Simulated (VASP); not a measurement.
# Na (Im-3m) in VASP: notebook, part 3 of 3

VASP 6.6.1.

## Step 5: Single point, PBE (volume scaled by 1.025)

Input file INCAR:

```
SYSTEM = Na
ALGO     = Normal         ! electronic algorithm
EDIFF    = 1E-7           ! SCF threshold, eV
ENCUT    = 520            ! plane-wave cutoff, eV
GGA      = PE             ! functional
ISIF     = 2              ! what is computed and relaxed
ISMEAR   = -1             ! smearing method
LASPH    = .True.         ! aspherical terms in the spheres
LCHARG   = .False.        ! write CHGCAR
LREAL    = .False.        ! projectors in reciprocal space
LWAVE    = .False.        ! write WAVECAR
NBANDS   = 10             ! bands
NELM     = 60             ! most SCF steps
PREC     = Accurate       ! precision mode
SIGMA    = 0.08           ! smearing width, eV
```

Input file KPOINTS:

```
k-points
0
Gamma
  13 13 13
  0 0 0
```

Input file POSCAR:

```
Na
1.0
   -2.1147713941      2.1147713941      2.1147713941
    2.1147713941     -2.1147713941      2.1147713941
    2.1147713941      2.1147713941     -2.1147713941
Na
1
Direct
    0.0000000000      0.0000000000      0.0000000000
```

Potentials or basis: VASP PAW PBE potentials, release 64 (Na_pv).

On the command line:

```
cat potpaw_PBE.64/Na_pv/POTCAR > POTCAR
mpirun -np 1 vasp_std > vasp.out
```

OUTCAR:

```text
SYSTEM = Na
   EDIFF = 1E-7
   ENCUT = 520
   GGA = PE
   ISIF = 2
   ISMEAR = -1
   LASPH = .True.
   LREAL = .False.
   NELM = 60
   PREC = Accurate

 ion  position               nearest neighbor table
   1  0.000  0.000  0.000-

  LATTYP: Found a body centered cubic cell.
 ALAT       =     4.2295427882

  Lattice vectors:

 A1 = (  -2.1147713941,   2.1147713941,   2.1147713941)
 A2 = (   2.1147713941,  -2.1147713941,   2.1147713941)
[... 490 lines left out ...]
     10      14.9964      0.00000

 [... further k-points ...]

------------------------ aborting loop because EDIFF is reached ----------------------------------------

  FORCE on cell =-STRESS in cart. coord.  units (eV):
  Direction    XX          YY          ZZ          XY          YZ          ZX
  --------------------------------------------------------------------------------------
  -------------------------------------------------------------------------------------
  Total       -0.0394713     -0.0394713     -0.0394713     -0.0000000      0.0000000      0.0000000
  in kB       -1.6716353     -1.6716353     -1.6716353     -0.0000000      0.0000000      0.0000000
  external PRESSURE =      -1.6716353 kB  Pullay stress =       0.0000000 kB

 VOLUME and BASIS-vectors are now :
 -----------------------------------------------------------------------------
  energy-cutoff  :      520.00
  volume of cell :       37.83
      direct lattice vectors                 reciprocal lattice vectors
    -2.114771394  2.114771394  2.114771394     0.000000000  0.236432175  0.236432175
     2.114771394 -2.114771394  2.114771394     0.236432175  0.000000000  0.236432175
     2.114771394  2.114771394 -2.114771394     0.236432175  0.236432175  0.000000000

 POSITION                                       TOTAL-FORCE (eV/Angst)
 -----------------------------------------------------------------------------------
      0.00000      0.00000      0.00000        -0.000000      0.000000      0.000000
 -----------------------------------------------------------------------------------
    total drift:                               -0.000000     -0.000000     -0.000000

  FREE ENERGIE OF THE ION-ELECTRON SYSTEM (eV)
  ---------------------------------------------------
  free  energy   TOTEN  =        -1.3151692539 eV

  energy  without entropy=       -1.3044391865  energy(sigma->0) =       -1.30980422
```

Run time: 7.9 s. Hardware: 1 thread of Intel Xeon 6975P-C (Granite Rapids), shared host; peak memory 0.16 GiB.

What came out:

```yaml
Free_energy: -1.3152 eV
Pressure: -0.2 GPa
```

Levels at points of the mesh, in eV from the Fermi level:
```
           k point  band 1  band 2  band 3  band 4  band 5  band 6
(0.00, 0.00, 0.00)  -24.94  -24.94  -24.94   -3.26   11.58   11.58
```

## Step 6: Single point, PBE (volume scaled by 1.05)

Input file INCAR:

```
SYSTEM = Na
ALGO = Normal
EDIFF = 1E-6
ENCUT = 520
GGA = PE
ISIF = 2
ISMEAR = -1
LASPH = .TRUE.
LCHARG = .FALSE.
LREAL = .FALSE.
LWAVE = .FALSE.
NBANDS = 10
NELM = 60
PREC = Accurate
SIGMA = 0.08
```

Input file KPOINTS:

```
k-points
0
G
  13 13 13
  0 0 0
```

Input file POSCAR:

```
Na
1.0
   -2.1318267387      2.1318267387      2.1318267387
    2.1318267387     -2.1318267387      2.1318267387
    2.1318267387      2.1318267387     -2.1318267387
Na
1
Direct
    0.0000000000      0.0000000000      0.0000000000
```

Potentials or basis: VASP PAW PBE potentials, release 64 (Na_pv).

On the command line:

```
cat potpaw_PBE.64/Na_pv/POTCAR > POTCAR
mpirun -np 1 vasp_std > vasp.out
```

OUTCAR:

```text
SYSTEM = Na
   EDIFF = 1E-6
   ENCUT = 520
   GGA = PE
   ISIF = 2
   ISMEAR = -1
   LASPH = .TRUE.
   LREAL = .FALSE.
   NELM = 60
   PREC = Accurate

 ion  position               nearest neighbor table
   1  0.000  0.000  0.000-

  LATTYP: Found a body centered cubic cell.
 ALAT       =     4.2636534774

  Lattice vectors:

 A1 = (  -2.1318267387,   2.1318267387,   2.1318267387)
 A2 = (   2.1318267387,  -2.1318267387,   2.1318267387)
 A3 = (   2.1318267387,   2.1318267387,  -2.1318267387)

Analysis of symmetry for initial positions (statically):
=====================================================================
 Subroutine PRICEL returns:
 Original cell was already a primitive cell.

 Routine SETGRP: Setting up the symmetry group for a
 body centered cubic supercell.

 Subroutine GETGRP returns: Found 48 space group operations
 (whereof 48 operations were pure point group operations)
 out of a pool of 48 trial point group operations.

The static configuration has the point symmetry O_h .

[... 161 lines left out ...]
 fundamental gap:      0.0915492758
 Fermi energy:         0.2262455035

 k-point     1 :       0.0000    0.0000    0.0000
  band No.  band energies     occupation
      1     -24.7330      2.00000
      2     -24.7330      2.00000
      3     -24.7330      2.00000
      4      -2.9815      2.00000
      5      11.6513      0.00000
      6      11.6513      0.00000
      7      11.6513      0.00000
      8      12.6275      0.00000
      9      12.6275      0.00000
     10      13.1653      0.00000
[... 287 lines left out ...]
 k-point    24 :       0.2308    0.0769    0.0769
  band No.  band energies     occupation
      1     -24.7544      2.00000
      2     -24.7396      2.00000
      3     -24.7344      2.00000
      4      -1.1899      2.00000
      5       4.9378      0.00000
      6       7.0223      0.00000
      7       7.9992      0.00000
      8      11.9269      0.00000
      9      12.5333      0.00000
     10      14.7160      0.00000

 [... further k-points ...]

------------------------ aborting loop because EDIFF is reached ----------------------------------------

  FORCE on cell =-STRESS in cart. coord.  units (eV):
  Direction    XX          YY          ZZ          XY          YZ          ZX
  --------------------------------------------------------------------------------------
  -------------------------------------------------------------------------------------
  Total       -0.0850058     -0.0850058     -0.0850058      0.0000000      0.0000000     -0.0000000
  in kB       -3.5143354     -3.5143354     -3.5143354      0.0000000      0.0000000     -0.0000000
  external PRESSURE =      -3.5143354 kB  Pullay stress =       0.0000000 kB

 VOLUME and BASIS-vectors are now :
 -----------------------------------------------------------------------------
  energy-cutoff  :      520.00
  volume of cell :       38.75
      direct lattice vectors                 reciprocal lattice vectors
    -2.131826739  2.131826739  2.131826739     0.000000000  0.234540636  0.234540636
     2.131826739 -2.131826739  2.131826739     0.234540636  0.000000000  0.234540636
     2.131826739  2.131826739 -2.131826739     0.234540636  0.234540636  0.000000000

 POSITION                                       TOTAL-FORCE (eV/Angst)
 -----------------------------------------------------------------------------------
      0.00000      0.00000      0.00000        -0.000000      0.000000     -0.000000
 -----------------------------------------------------------------------------------
    total drift:                               -0.000000     -0.000000     -0.000000

  FREE ENERGIE OF THE ION-ELECTRON SYSTEM (eV)
  ---------------------------------------------------
  free  energy   TOTEN  =        -1.3137796632 eV

  energy  without entropy=       -1.3029164936  energy(sigma->0) =       -1.30834808
```

stdout:

```text
POSCAR found type information on POSCAR Na
 POSCAR found :  1 types and       1 ions
 scaLAPACK will be used
 LDA part: xc-table for (Slater+PW92), standard interpolation
 POSCAR, INCAR and KPOINTS ok, starting setup
 FFT: planning ... GRIDC
 FFT: planning ... GRID_SOFT
 FFT: planning ... GRID
 WAVECAR not read
 entering main loop
```

Run time: 7.1 s. Hardware: 1 thread of Intel Xeon 6975P-C (Granite Rapids), shared host; peak memory 0.16 GiB.

Results:

```
Free energy : -1.3138 eV
Pressure    : -0.4 GPa
```

## Step 7: The runs side by side

```csv
cell,gap on the mesh (eV),pressure (GPa)
"a = 3.571 Å, angles 109.5°, 1 atom",none,0.4
"a = 3.602 Å, angles 109.5°, 1 atom",none,0.2
"a = 3.633 Å, angles 109.5°, 1 atom",none,0.0
"a = 3.663 Å, angles 109.5°, 1 atom",none,-0.2
"a = 3.692 Å, angles 109.5°, 1 atom",none,-0.4
```

Alike in all rows: task single point; level PBE; potentials or basis VASP PAW PBE potentials, release 64 (Na_pv); no spin polarisation; k mesh 13 × 13 × 13; cutoff (eV) 520; smearing fermi-dirac 0.08 eV.

Total energies depend on the potentials used, so only differences within one code and one set of settings carry meaning.
